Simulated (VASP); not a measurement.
A run of VASP 6.6.1 is set up as follows.

File INCAR:

```
  PREC = Accurate
  ENCUT = 520
  EDIFF = 1E-6
  ISMEAR = 0
  SIGMA = 0.01
  LREAL = F
  LASPH = T
  NELM = 60
  ALGO = Normal
  ISIF = 2
  LWAVE = F
  LCHARG = F
  GGA = PE
  NBANDS = 21
```

File KPOINTS:

```
regular mesh
0
Gamma
  8 8 4
```

File POSCAR:

```
CdSiN2
1.0
    3.0932889377      0.0000000000      0.0000000000
    0.0000000000      3.0932889377      0.0000000000
    0.0000000000      0.0000000000      5.1890488378
Cd N Si
1 2 1
Direct
    0.0000000000      0.0000000000      0.0000000000
    0.0000000000      0.5000000000      0.3198118653
    0.5000000000      0.0000000000      0.6801881347
    0.5000000000      0.5000000000      0.5000000000
```

Potentials or basis: VASP PAW PBE potentials, release 64 (Cd, N, Si).

Run with:

```console
$ cat potpaw_PBE.64/Cd/POTCAR potpaw_PBE.64/N/POTCAR potpaw_PBE.64/Si/POTCAR > POTCAR
$ mpirun -np 1 vasp_std > vasp.out
```

(1) Predict the largest force.

(2) Estimate the band gap on the k mesh.

(3) What does it give for the pressure?

Answers

(1) 0.196 eV/Å.

(2) 0.88 eV (least direct gap 0.92 eV).

(3) -4.4 GPa.

Caveat: the cell stands under tension.

Cost: a run of the PBE single point behind this (4 atoms in its input) took 17 s of wall time on one MPI rank of Intel Xeon 8481C. The host was shared with other jobs, which can slow a run.
